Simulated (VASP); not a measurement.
# PtSe2 (P-3m1) in VASP: single point with PBE+U

Aim: the single point of PtSe2 with PBE+U.

All numbers are computed with VASP 6.6.1; they aren't measurements. Logs are shortened: lines on timing, memory, paths and dates and some standing lists are left out, and cuts for length are marked.

## (1) The cell of the first run

It takes space group P-3m1 (No. 164, trigonal). The conventional cell has a = 3.724 Å, b = 3.724 Å, c = 5.062 Å, α = 90.00°, β = 90.00°, γ = 120.00°. Within 3.3 Å of Pt (site symmetry -3m) lie 6 Se at 2.49 Å. Within 3.4 Å of Se (site symmetry 3m) lie 3 Pt at 2.49 Å and 6 Se at 3.32 Å.

## (2) Single point, PBE+U, collinear spin

Input file INCAR:

```
PREC = Accurate ; ENCUT = 520
EDIFF = 1E-6 ; ISMEAR = 0
SIGMA = 0.05 ; LREAL = False
LASPH = True ; NELM = 150
ALGO = Normal ; ISIF = 2
LWAVE = False ; LCHARG = False
ISPIN = 2 ; MAGMOM = 4 -4 0 0 0 0
LORBIT = 11 ; LMAXMIX = 4
LDAU = True ; LDAUTYPE = 2
LDAUL = 2 -1 ; LDAUU = 8 0
LDAUJ = 0 0 ; LDAUPRINT = 1
GGA = PE ; NBANDS = 35
```

Input file KPOINTS:

```
Automatic mesh
0
Gamma
  6 6 4
```

Input file POSCAR:

```
PtSe2
1.0
    3.7240002900      0.0000000000      0.0000000000
   -3.7240003000      6.4501577200      0.0000000000
    0.0000000000      0.0000000000      5.0619995800
Pt Se
2 4
Direct
    0.0000000000      0.0000000000      0.0000000000
    0.0000000000      0.5000000000      0.0000000000
    0.3333333333      0.3333333334      0.2500000000
    0.6666666667      0.1666666666      0.7500000000
    0.3333333333      0.8333333333      0.2500000000
    0.6666666667      0.6666666666      0.7500000000
```

Potentials or basis: VASP PAW PBE potentials, release 64 (Pt, Se).

The run is started by

```bash
$ cat potpaw_PBE.64/Pt/POTCAR potpaw_PBE.64/Se/POTCAR > POTCAR
$ mpirun -np 1 vasp_std > vasp.out
```

OUTCAR:

```text
PREC = Accurate
   ENCUT = 520
   EDIFF = 1E-6
   ISMEAR = 0
   LREAL = False
   LASPH = True
   NELM = 150
   ISIF = 2
   ISPIN = 2
   LORBIT = 11
   GGA = PE

 ion  position               nearest neighbor table
   1  0.000  0.000  0.000-   4 2.49   5 2.49   4 2.49   5 2.49   6 2.49   3 2.49
   2  0.000  0.500  0.000-   6 2.49   3 2.49   6 2.49   3 2.49   5 2.49   4 2.49
   3  0.333  0.333  0.250-   2 2.49   2 2.49   1 2.49
   4  0.667  0.167  0.750-   1 2.49   1 2.49   2 2.49
   5  0.333  0.833  0.250-   1 2.49   1 2.49   2 2.49
   6  0.667  0.667  0.750-   2 2.49   2 2.49   1 2.49

  LATTYP: Found a simple orthorhombic cell.
 ALAT       =     3.7240002900
 B/A-ratio  =     1.3592908662
 C/A-ratio  =     1.7320508103

  Lattice vectors:

 A1 = (  -3.7240002900,   0.0000000000,   0.0000000000)
 A2 = (   0.0000000000,   0.0000000000,   5.0619995800)
 A3 = (  -0.0000000100,   6.4501577200,   0.0000000000)

Analysis of symmetry for initial positions (statically):
=====================================================================
 Subroutine PRICEL returns following result:

  LATTYP: Found a hexagonal cell.
 ALAT       =     3.7240002900
 C/A-ratio  =     1.3592908662
[... 12 lines left out ...]
 Subroutine GETGRP returns: Found  4 space group operations
 (whereof  4 operations were pure point group operations)
 out of a pool of  8 trial point group operations.

The static configuration has the point symmetry C_2h.

Analysis of symmetry for dynamics (positions and initial velocities):
=====================================================================
 Subroutine PRICEL returns following result:

  LATTYP: Found a hexagonal cell.
 ALAT       =     3.7240002900
 C/A-ratio  =     1.3592908662
[... 12 lines left out ...]
 Subroutine GETGRP returns: Found  4 space group operations
 (whereof  4 operations were pure point group operations)
 out of a pool of  8 trial point group operations.

The dynamic configuration has the point symmetry C_2h.

Analysis of structural, dynamic, and magnetic symmetry:
=====================================================================
 Subroutine PRICEL returns following result:

  LATTYP: Found a hexagonal cell.
 ALAT       =     3.7240002900
 C/A-ratio  =     1.3592908662
[... 12 lines left out ...]
 Subroutine GETGRP returns: Found  4 space group operations
 (whereof  4 operations were pure point group operations)
 out of a pool of  8 trial point group operations.

The overall configuration has the point symmetry C_2h.

 Subroutine INISYM returns: Found  4 space group operations
 (whereof  4 operations are pure point group operations),
 and found     2 'primitive' translations

----------------------------------------------------------------------------------------

                                     Primitive cell

  volume of cell :      60.7956

  direct lattice vectors                    reciprocal lattice vectors
     3.724000290  0.000000000  0.000000000     0.268528443  0.155034969  0.000000000
    -1.862000150  3.225078860  0.000000000     0.000000000  0.310069937  0.000000000
     0.000000000  0.000000000  5.061999580     0.000000000  0.000000000  0.197550392

  length of vectors
     3.724000290  3.724000297  5.061999580     0.310069938  0.310069937  0.197550392

  position of ions in fractional coordinates (direct lattice)
     0.000000000  0.000000000  0.000000000
     0.333333333  0.666666667  0.250000000
     0.666666667  0.333333333  0.750000000

  ion indices of the primitive-cell ions
   primitive index   ion index
                 1           1
                 2           5
                 3           4

----------------------------------------------------------------------------------------

 KPOINTS: Automatic mesh

Automatic generation of k-mesh.
 Grid dimensions read from file:
 generate k-points for:    6    6    4

 Generating k-lattice:

  Cartesian coordinates                     Fractional coordinates (reciprocal lattice)
     0.044754741  0.025839162  0.000000000     0.166666667  0.000000000  0.000000000
     0.000000000  0.025839161  0.000000000     0.000000000  0.166666667  0.000000000
     0.000000000  0.000000000  0.049387598     0.000000000  0.000000000  0.250000000

  Length of vectors
     0.051678323  0.025839161  0.049387598

  Shift w.r.t. Gamma in fractional coordinates (k-lattice)
     0.000000000  0.000000000  0.000000000

 Subroutine IBZKPT returns following result:
[... 85 lines left out ...]
 Gauss-broadening in eV      SIGMA  =   0.05
  energy-cutoff  :      520.00
  volume of cell :      121.59
 maximum number of plane-waves:      3308
   NGX = 13   NGY = 27   NGZ = 19

 number of electron      43.9999998 magnetization       0.0000000

atom =   1  type =  1  l = 2

 onsite density matrix

spin component  1

  0.8986  0.0000  0.0000  0.1011  0.0000
  0.0000  0.8413 -0.0005 -0.0000  0.1018
  0.0000 -0.0005  0.9717  0.0000  0.0001
  0.1011 -0.0000  0.0000  0.8435 -0.0000
  0.0000  0.1018  0.0001 -0.0000  0.8990

spin component  2

  0.8986  0.0000  0.0000  0.1011  0.0000
  0.0000  0.8413 -0.0005 -0.0000  0.1018
  0.0000 -0.0005  0.9717  0.0000  0.0001
  0.1011 -0.0000  0.0000  0.8435 -0.0000
  0.0000  0.1018  0.0001 -0.0000  0.8990

 occupancies and eigenvectors

  o =  0.7644  v = -0.0000  0.7978  0.0023  0.0000 -0.6030  0.0000  0.0000  0.0000  0.0000  0.0000      0.0000  0.0000  0.0000  0.0000  0.0000  0.0000  0.0000  0.0000  0.0000  0.0000
  o =  0.7644  v =  0.0000  0.0000  0.0000  0.0000  0.0000 -0.0000  0.7977  0.0022  0.0000 -0.6030      0.0000  0.0000  0.0000  0.0000  0.0000  0.0000  0.0000  0.0000  0.0000  0.0000
  o =  0.7662  v =  0.6072  0.0000 -0.0000 -0.7945 -0.0000  0.0000  0.0000  0.0000  0.0000  0.0000      0.0000  0.0000  0.0000  0.0000  0.0000  0.0000  0.0000  0.0000  0.0000  0.0000
  o =  0.7663  v =  0.0000  0.0000  0.0000  0.0000  0.0000  0.6072  0.0000 -0.0000 -0.7945 -0.0000      0.0000  0.0000  0.0000  0.0000  0.0000  0.0000  0.0000  0.0000  0.0000  0.0000
  o =  0.9717  v = -0.0000  0.0279  0.9988 -0.0000  0.0407  0.0000  0.0000  0.0000  0.0000  0.0000      0.0000  0.0000  0.0000  0.0000  0.0000  0.0000  0.0000  0.0000  0.0000  0.0000
  o =  0.9717  v =  0.0000  0.0000  0.0000  0.0000  0.0000 -0.0000  0.0273  0.9988 -0.0000  0.0399      0.0000  0.0000  0.0000  0.0000  0.0000  0.0000  0.0000  0.0000  0.0000  0.0000
  o =  0.9758  v =  0.7945  0.0000  0.0000  0.6072  0.0000  0.0000  0.0000  0.0000  0.0000  0.0000      0.0000  0.0000  0.0000  0.0000  0.0000  0.0000  0.0000  0.0000  0.0000  0.0000
  o =  0.9758  v =  0.0000  0.0000  0.0000  0.0000  0.0000  0.7945  0.0000  0.0000  0.6072  0.0000      0.0000  0.0000  0.0000  0.0000  0.0000  0.0000  0.0000  0.0000  0.0000  0.0000
  o =  0.9760  v =  0.0000 -0.6023  0.0492  0.0000 -0.7967  0.0000  0.0000  0.0000  0.0000  0.0000      0.0000  0.0000  0.0000  0.0000  0.0000  0.0000  0.0000  0.0000  0.0000  0.0000
  o =  0.9760  v =  0.0000  0.0000  0.0000  0.0000  0.0000  0.0000 -0.6024  0.0483  0.0000 -0.7968      0.0000  0.0000  0.0000  0.0000  0.0000  0.0000  0.0000  0.0000  0.0000  0.0000

atom =   2  type =  1  l = 2

 onsite density matrix

spin component  1

  0.8986  0.0000  0.0000  0.1011  0.0000
  0.0000  0.8413 -0.0005 -0.0000  0.1018
  0.0000 -0.0005  0.9717  0.0000  0.0001
  0.1011 -0.0000  0.0000  0.8435 -0.0000
  0.0000  0.1018  0.0001 -0.0000  0.8990

spin component  2

  0.8986  0.0000  0.0000  0.1011  0.0000
  0.0000  0.8413 -0.0005 -0.0000  0.1018
  0.0000 -0.0005  0.9717  0.0000  0.0001
  0.1011 -0.0000  0.0000  0.8435 -0.0000
  0.0000  0.1018  0.0001 -0.0000  0.8990

 occupancies and eigenvectors

  o =  0.7644  v =  0.0000  0.0000  0.0000  0.0000  0.0000 -0.0000  0.7978  0.0023  0.0000 -0.6030      0.0000  0.0000  0.0000  0.0000  0.0000  0.0000  0.0000  0.0000  0.0000  0.0000
  o =  0.7644  v = -0.0000  0.7977  0.0022  0.0000 -0.6030  0.0000  0.0000  0.0000  0.0000  0.0000      0.0000  0.0000  0.0000  0.0000  0.0000  0.0000  0.0000  0.0000  0.0000  0.0000
  o =  0.7662  v =  0.0000  0.0000  0.0000  0.0000  0.0000  0.6072  0.0000 -0.0000 -0.7945 -0.0000      0.0000  0.0000  0.0000  0.0000  0.0000  0.0000  0.0000  0.0000  0.0000  0.0000
  o =  0.7663  v =  0.6072  0.0000 -0.0000 -0.7945 -0.0000  0.0000  0.0000  0.0000  0.0000  0.0000      0.0000  0.0000  0.0000  0.0000  0.0000  0.0000  0.0000  0.0000  0.0000  0.0000
  o =  0.9717  v =  0.0000  0.0000  0.0000  0.0000  0.0000 -0.0000  0.0279  0.9988 -0.0000  0.0407      0.0000  0.0000  0.0000  0.0000  0.0000  0.0000  0.0000  0.0000  0.0000  0.0000
  o =  0.9717  v = -0.0000  0.0273  0.9988 -0.0000  0.0399  0.0000  0.0000  0.0000  0.0000  0.0000      0.0000  0.0000  0.0000  0.0000  0.0000  0.0000  0.0000  0.0000  0.0000  0.0000
  o =  0.9758  v =  0.0000  0.0000  0.0000  0.0000  0.0000  0.7945  0.0000  0.0000  0.6072  0.0000      0.0000  0.0000  0.0000  0.0000  0.0000  0.0000  0.0000  0.0000  0.0000  0.0000
  o =  0.9758  v =  0.7945  0.0000  0.0000  0.6072  0.0000  0.0000  0.0000  0.0000  0.0000  0.0000      0.0000  0.0000  0.0000  0.0000  0.0000  0.0000  0.0000  0.0000  0.0000  0.0000
  o =  0.9760  v =  0.0000  0.0000  0.0000  0.0000  0.0000  0.0000 -0.6023  0.0492  0.0000 -0.7967      0.0000  0.0000  0.0000  0.0000  0.0000  0.0000  0.0000  0.0000  0.0000  0.0000
  o =  0.9760  v =  0.0000 -0.6024  0.0483  0.0000 -0.7968  0.0000  0.0000  0.0000  0.0000  0.0000      0.0000  0.0000  0.0000  0.0000  0.0000  0.0000  0.0000  0.0000  0.0000  0.0000

 number of electron      43.9999998 magnetization      -0.0000000

 Free energy of the ion-electron system (eV)
  ---------------------------------------------------
  ext. energy  EPLUGINS =         0.00000000
  ---------------------------------------------------
  free energy    TOTEN  =       -18.72660250 eV

  energy without entropy =      -18.72407706  energy(sigma->0) =      -18.72533978

 E-fermi :   6.0405     XC(G=0): -10.5897

 val. band max:        5.9969361926   @ k =  -0.3333   0.1667   0.2500
 cond. band min:       6.0466566115   @ k =  -0.3333   0.1667   0.0000
 fundamental gap:      0.0497204189
 Fermi energy:         6.0404947969

 spin component 1

 k-point     1 :       0.0000    0.0000    0.0000
  band No.  band energies     occupation
      1      -9.2878      1.00000
      2      -7.6123      1.00000
      3      -7.5076      1.00000
      4      -6.5448      1.00000
      5      -1.8776      1.00000
      6      -1.7354      1.00000
[... 1769 lines left out ...]
     33      15.1697      0.00000
     34      15.2634      0.00000

 [... further k-points ...]

 [bands above 34 left out]

------------------------ aborting loop because EDIFF is reached ----------------------------------------

  FORCE on cell =-STRESS in cart. coord.  units (eV):
  Direction    XX          YY          ZZ          XY          YZ          ZX
  --------------------------------------------------------------------------------------
  -------------------------------------------------------------------------------------
  Total        0.7199870      0.5805649      0.8851452     -0.0000000     -0.0102910      0.0000000
  in kB        9.4870919      7.6499606     11.6633404     -0.0000000     -0.1356023      0.0000000
  external PRESSURE =       9.6001310 kB  Pullay stress =       0.0000000 kB

 VOLUME and BASIS-vectors are now :
 -----------------------------------------------------------------------------
  energy-cutoff  :      520.00
  volume of cell :      121.59
      direct lattice vectors                 reciprocal lattice vectors
     3.724000290  0.000000000  0.000000000     0.268528443  0.155034969  0.000000000
    -3.724000300  6.450157720  0.000000000     0.000000000  0.155034969  0.000000000
     0.000000000  0.000000000  5.061999580     0.000000000  0.000000000  0.197550392

 POSITION                                       TOTAL-FORCE (eV/Angst)
 -----------------------------------------------------------------------------------
      0.00000      0.00000      0.00000         0.000000      0.000000      0.000000
     -1.86200      3.22508      0.00000        -0.000000      0.000000      0.000000
     -0.00000      2.15005      1.26550        -0.000000      0.016020      0.082727
      1.86200      1.07503      3.79650         0.000000     -0.016020     -0.082727
     -1.86200      5.37513      1.26550        -0.000000      0.016020      0.082727
     -0.00000      4.30011      3.79650         0.000000     -0.016020     -0.082727
 -----------------------------------------------------------------------------------
    total drift:                               -0.000000      0.000000     -0.000000

  FREE ENERGIE OF THE ION-ELECTRON SYSTEM (eV)
  ---------------------------------------------------
  free  energy   TOTEN  =       -18.7266024983 eV

  energy  without entropy=      -18.7240770616  energy(sigma->0) =      -18.72533978

 total charge

# of ion       s       p       d       tot
------------------------------------------
    1        0.632   0.662   8.826  10.119
    2        0.632   0.662   8.826  10.119
    3        1.490   2.203   0.060   3.753
    4        1.490   2.203   0.060   3.753
    5        1.490   2.203   0.060   3.753
    6        1.490   2.203   0.060   3.753
--------------------------------------------------
tot          7.223  10.136  17.892  35.251

 magnetization (x)

# of ion       s       p       d       tot
------------------------------------------
    1       -0.000  -0.000  -0.000  -0.000
    2        0.000   0.000   0.000   0.000
    3        0.000  -0.000  -0.000  -0.000
    4       -0.000   0.000   0.000   0.000
    5       -0.000   0.000   0.000   0.000
    6        0.000  -0.000  -0.000  -0.000
--------------------------------------------------
tot          0.000   0.000   0.000   0.000
```

Wall time 10 min (1 thread of Intel Xeon Platinum 8488C (Sapphire Rapids), shared host); peak memory 0.52 GiB.

Results:

* Free energy: -18.7266 eV
* Pressure: 1.0 GPa
* Largest force: 0.084 eV/Å
* Band gap on the k mesh: zero (filled and empty bands overlap)
* Net moment: 0.00 μB per cell
* Valence electrons inside the program's atomic spheres: Pt 10.12; Se 3.75

Forces in eV/Å, atoms in the order of the input:
```
Pt   0.000  0.000  0.000
Pt   0.000  0.000  0.000
Se   0.000  0.016  0.083
Se   0.000 -0.016 -0.083
Se   0.000  0.016  0.083
Se   0.000 -0.016 -0.083
```

Stress tensor (GPa, compression positive):
```
 0.95  0.00  0.00
 0.00  0.76 -0.01
 0.00 -0.01  1.17
```

Eigenvalues of the final occupation matrices:
| site | spin | trace | eigenvalues |
| --- | --- | --- | --- |
| site 1 d | 1 | 4.45 | 0.76 0.77 0.97 0.98 0.98 |
| site 1 d | 2 | 4.45 | 0.76 0.77 0.97 0.98 0.98 |
| site 2 d | 1 | 4.45 | 0.76 0.77 0.97 0.98 0.98 |
| site 2 d | 2 | 4.45 | 0.76 0.77 0.97 0.98 0.98 |

Caveat: spin-orbit coupling is left out, which moves the levels of the heavy elements.

The gap in the log of VASP goes by the Fermi energy; the results here count the filled bands.